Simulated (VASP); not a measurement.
# Br (Fm-3m) in VASP: notebook, part 3 of 3

VASP 6.6.1.

## Step 4: Single point, PBE

This run uses another cell than the first one, of 26.49 Å³/atom.

Input file INCAR:

```
SYSTEM = Br
  PREC = Accurate
  ENCUT = 500
  EDIFF = 1E-6
  ISMEAR = -1
  SIGMA = 0.08
  LREAL = .FALSE.
  LASPH = .TRUE.
  NELM = 120
  ALGO = Normal
  ISIF = 2
  LWAVE = .FALSE.
  LCHARG = .TRUE.
  GGA = PE
  LELF = .TRUE.
  LVHAR = .TRUE.
  NBANDS = 10
  GGA_COMPAT = .FALSE.
```

Input file KPOINTS:

```
Automatic mesh
0
G
  14 14 14
  0 0 0
```

Input file POSCAR:

```
Br
1.0
    0.0000000000      2.3660431832      2.3660431832
    2.3660431832      0.0000000000      2.3660431832
    2.3660431832      2.3660431832      0.0000000000
Br
1
Direct
    0.0000000000      0.0000000000      0.0000000000
```

Potentials or basis: VASP PAW PBE potentials, release 64 (Br).

Started as:

```sh
$ cat potpaw_PBE.64/Br/POTCAR > POTCAR
$ mpirun -np 1 vasp_std > vasp.out
```

OUTCAR:

```text
SYSTEM = Br
   PREC = Accurate
   ENCUT = 500
   EDIFF = 1E-6
   ISMEAR = -1
   LREAL = .FALSE.
   LASPH = .TRUE.
   NELM = 120
   ISIF = 2
   GGA = PE

 ion  position               nearest neighbor table
   1  0.000  0.000  0.000-

  LATTYP: Found a face centered cubic cell.
 ALAT       =     4.7320863664

  Lattice vectors:

 A1 = (   0.0000000000,   2.3660431832,   2.3660431832)
 A2 = (   2.3660431832,   0.0000000000,   2.3660431832)
 A3 = (   2.3660431832,   2.3660431832,   0.0000000000)

Analysis of symmetry for initial positions (statically):
=====================================================================
 Subroutine PRICEL returns:
 Original cell was already a primitive cell.

 Routine SETGRP: Setting up the symmetry group for a
 face centered cubic supercell.

 Subroutine GETGRP returns: Found 48 space group operations
 (whereof 48 operations were pure point group operations)
 out of a pool of 48 trial point group operations.

The static configuration has the point symmetry O_h .

Analysis of symmetry for dynamics (positions and initial velocities):
=====================================================================
 Subroutine PRICEL returns:
 Original cell was already a primitive cell.

 Routine SETGRP: Setting up the symmetry group for a
 face centered cubic supercell.

 Subroutine GETGRP returns: Found 48 space group operations
 (whereof 48 operations were pure point group operations)
 out of a pool of 48 trial point group operations.

The dynamic configuration has the point symmetry O_h .

 Subroutine INISYM returns: Found 48 space group operations
 (whereof 48 operations are pure point group operations),
 and found     1 'primitive' translations

----------------------------------------------------------------------------------------

                                     Primitive cell

  volume of cell :      26.4910

  direct lattice vectors                    reciprocal lattice vectors
     0.000000000  2.366043183  2.366043183    -0.211323277  0.211323277  0.211323277
     2.366043183  0.000000000  2.366043183     0.211323277 -0.211323277  0.211323277
     2.366043183  2.366043183  0.000000000     0.211323277  0.211323277 -0.211323277

  length of vectors
     3.346090359  3.346090359  3.346090359     0.366022653  0.366022653  0.366022653

  position of ions in fractional coordinates (direct lattice)
     0.000000000  0.000000000  0.000000000

  ion indices of the primitive-cell ions
   primitive index   ion index
                 1           1

----------------------------------------------------------------------------------------

 KPOINTS: Automatic mesh

Automatic generation of k-mesh.
 Grid dimensions read from file:
 generate k-points for:   14   14   14

 Generating k-lattice:

  Cartesian coordinates                     Fractional coordinates (reciprocal lattice)
    -0.015094520  0.015094520  0.015094520     0.071428571  0.000000000  0.000000000
     0.015094520 -0.015094520  0.015094520     0.000000000  0.071428571  0.000000000
     0.015094520  0.015094520 -0.015094520     0.000000000  0.000000000  0.071428571

  Length of vectors
     0.026144475  0.026144475  0.026144475

  Shift w.r.t. Gamma in fractional coordinates (k-lattice)
     0.000000000  0.000000000  0.000000000

 Subroutine IBZKPT returns following result:
 ===========================================

 Found    104 irreducible k-points:

 Following reciprocal coordinates:
            Coordinates               Weight
  0.000000  0.000000  0.000000      1.000000
  0.071429  0.000000  0.000000      8.000000
  0.142857  0.000000  0.000000      8.000000
  0.214286  0.000000  0.000000      8.000000
  0.285714  0.000000  0.000000      8.000000
  0.357143  0.000000  0.000000      8.000000
[... 16 lines left out ...]
  0.214286  0.142857  0.000000     24.000000
  0.285714  0.142857  0.000000     24.000000
 [... further k-points ...]
   k-points           NKPTS =    104   k-points in BZ     NKDIM =    104   number of bands    NBANDS=     10
   number of dos      NEDOS =    301   number of ions     NIONS =      1
   total plane-waves  NPLWV =  13824
   dimension x,y,z NGX =    24 NGY =   24 NGZ =   24
   dimension x,y,z NGXF=    48 NGYF=   48 NGZF=   48
   ions per type =               1
   NGX,Y,Z   is equivalent  to a cutoff of  11.92, 11.92, 11.92 a.u.
   NGXF,Y,Z  is equivalent  to a cutoff of  23.85, 23.85, 23.85 a.u.
 SYSTEM =  Br
   PREC   = accura    normal or accurate (medium, high low for compatibility)
   ISTART =      0    job   : 0-new  1-cont  2-samecut
   ICHARG =      2    charge: 1-file 2-atom 10-const
   ISPIN  =      1    spin polarized calculation?
   LNONCOLLINEAR =      F non collinear calculations
   LSORBIT =      F    spin-orbit coupling
   LASPH  =      T    aspherical Exc in radial PAW
   ENCUT  =  500.0 eV  36.75 Ry    6.06 a.u.   6.10  6.10  6.10*2*pi/ulx,y,z
   NELM   =    120;   NELMIN=  2; NELMDL= -5     # of ELM steps
   EDIFF  = 0.1E-05   stopping-criterion for ELM
   LREAL  =      F    real-space projection
   EDIFFG = 0.1E-04   stopping-criterion for IOM
   NSW    =      0    number of steps for IOM
   IBRION =     -1    ionic relax: 0-MD 1-quasi-New 2-CG
   NFREE  =      0    steps in history (QN), initial steepest desc. (CG)
   ISIF   =      2    stress and relaxation
   ISYM   =      2    0-nonsym 1-usesym 2-fastsym
   POTIM  = 0.5000    time-step for ionic-motion
   TEBEG  =    0.0;   TEEND  =   0.0 temperature during run
   PSTRESS=    0.0 pullay stress
   NELECT =       7.0000    total number of electrons
   NUPDOWN=      -1.0000    fix difference up-down
   EMIN   =  10.00;   EMAX   =-10.00  energy-range for DOS
   EFERMI =   0.00;   METHOD = LEGACY
   ISMEAR =    -1;   SIGMA  =   0.08  broadening in eV -4-tet -1-fermi 0-gaus
   EFERMI_NEDOS =   21; number of points for ismear=-14 and -15
   IALGO  =     38    algorithm
   IMIX   =      4    mixing-type and parameters
     AMIX     =   0.40;   BMIX     =  1.00
     AMIX_MAG =   1.60;   BMIX_MAG =  1.00
  volume/ion in A,a.u.               =      26.49       178.77
  Fermi-wavevector in a.u.,A,eV,Ry     =   1.050529  1.985213 15.015551  1.103612
  Thomas-Fermi vector in A             =   2.185536
   LORBIT       =      0    0 simple, 1 ext, 2 COOP (PROOUT), +10 PAW based schemes
   GGA     = PE    functional components
   LHFCALC =     F    Hartree Fock is set to
   AEXX    =    0.0000 exact exchange contribution
   IVDW    =     0    specifies the selected vdW correction
   LEPSILON=     F    determine dielectric tensor
   LRPA    =     F    only Hartree local field effects (RPA)
 non-spin polarized calculation
  energy-cutoff  :      500.00
  volume of cell :       26.49
 maximum number of plane-waves:       692
   NGX = 13   NGY = 13   NGZ = 13

 number of electron       7.0000002 magnetization

 Free energy of the ion-electron system (eV)
  ---------------------------------------------------
  ext. energy  EPLUGINS =         0.00000000
  ---------------------------------------------------
  free energy    TOTEN  =        -0.99643319 eV

  energy without entropy =       -0.95865304  energy(sigma->0) =       -0.97754311

 E-fermi :   1.4767     XC(G=0):  -9.2888

 val. band max:        1.4587909732   @ k =   0.5000   0.0714   0.0000
 cond. band min:       1.4819495352   @ k =   0.2143   0.2143   0.0000
 fundamental gap:      0.0231585620
 Fermi energy:         1.4767445160

 k-point     1 :       0.0000    0.0000    0.0000
  band No.  band energies     occupation
      1     -13.7537      2.00000
      2       2.3410      0.00004
      3       2.3410      0.00004
      4       2.3410      0.00004
      5       9.4491      0.00000
      6      14.0289      0.00000
      7      14.0289      0.00000
      8      14.0289      0.00000
      9      18.1486      0.00000
     10      18.1939      0.00000

 k-point     2 :       0.0714    0.0000    0.0000
  band No.  band energies     occupation
      1     -13.6994      2.00000
      2       1.9569      0.00493
      3       2.3050      0.00006
      4       2.3050      0.00006
      5       9.7862      0.00000
      6      13.7171      0.00000
      7      14.1495      0.00000
      8      14.1495      0.00000
      9      17.8318      0.00000
     10      17.8318      0.00000
[... 274 lines left out ...]
 k-point    24 :       0.2857    0.1429    0.0000
  band No.  band energies     occupation
      1     -13.0394      2.00000
      2      -0.5726      2.00000
      3       1.5420      0.61312
      4       1.5690      0.47991
      5      11.1513      0.00000
      6      12.4272      0.00000
      7      13.8211      0.00000
      8      15.4647      0.00000
      9      17.2506      0.00000
     10      19.2056      0.00000

 [... further k-points ...]
[... 5 lines left out ...]
  --------------------------------------------------------------------------------------
  -------------------------------------------------------------------------------------
  Total        0.0035178      0.0035178      0.0035178     -0.0000000      0.0000000      0.0000000
  in kB        0.2127597      0.2127597      0.2127597     -0.0000000      0.0000000      0.0000000
  external PRESSURE =       0.2127597 kB  Pullay stress =       0.0000000 kB

 VOLUME and BASIS-vectors are now :
 -----------------------------------------------------------------------------
  energy-cutoff  :      500.00
  volume of cell :       26.49
      direct lattice vectors                 reciprocal lattice vectors
     0.000000000  2.366043183  2.366043183    -0.211323277  0.211323277  0.211323277
     2.366043183  0.000000000  2.366043183     0.211323277 -0.211323277  0.211323277
     2.366043183  2.366043183  0.000000000     0.211323277  0.211323277 -0.211323277

 POSITION                                       TOTAL-FORCE (eV/Angst)
 -----------------------------------------------------------------------------------
      0.00000      0.00000      0.00000         0.000000      0.000000      0.000000
 -----------------------------------------------------------------------------------
    total drift:                                0.000000      0.000000      0.000000

  FREE ENERGIE OF THE ION-ELECTRON SYSTEM (eV)
  ---------------------------------------------------
  free  energy   TOTEN  =        -0.9964331895 eV

  energy  without entropy=       -0.9586530382  energy(sigma->0) =       -0.97754311
```

Wall time 9.6 s (1 thread of Intel Xeon 8481C, shared host); peak memory 0.15 GiB.

What came out:

| Item | Value |
| --- | --- |
| Free energy | -0.9964 eV |
| Pressure | 0.0 GPa |
| Band gap on the k mesh | zero (an odd number of electrons rules out a gap without spin polarisation) |

Levels at points of the mesh, in eV from the Fermi level:
| k point | band 1 | band 2 | band 3 | band 4 | band 5 | band 6 | band 7 | band 8 | band 9 |
| --- | --- | --- | --- | --- | --- | --- | --- | --- | --- |
| (0.00, 0.00, 0.00) | -15.23 | 0.86 | 0.86 | 0.86 | 7.97 | 12.55 | 12.55 | 12.55 | 16.67 |
| (0.50, 0.00, 0.00) | -13.88 | -4.46 | 0.23 | 0.23 | 8.37 | 11.92 | 11.92 | 14.59 | 18.18 |
| (0.50, 0.50, 0.00) | -13.41 | -3.97 | -1.05 | -1.05 | 6.67 | 7.87 | 18.51 | 20.32 | 21.07 |

Caveat: an odd number of electrons without spin polarisation forces a metal; a magnetic or distorted state may lie lower.

## Step 5: The runs side by side

```tsv
cell	k mesh	gap on the mesh (eV)	pressure (GPa)
a = 3.126 Å, angles 60.0°, 1 atom	15 × 15 × 15	none	9.6
a = 3.127 Å, angles 60.0°, 1 atom	15 × 15 × 15	none	9.6
a = 3.346 Å, angles 60.0°, 1 atom	14 × 14 × 14	none	0.0
```

Alike in all rows: task single point; level PBE; potentials or basis VASP PAW PBE potentials, release 64 (Br); no spin polarisation; cutoff (eV) 500; smearing fermi-dirac 0.08 eV.

Caveats: an odd number of electrons without spin polarisation forces a metal; a magnetic or distorted state may lie lower; the cell stands under pressure (at least some runs).

Absolute energies hang on the potentials; compare differences alone.

The gap in the log of VASP goes by the Fermi energy; the results here count the filled bands.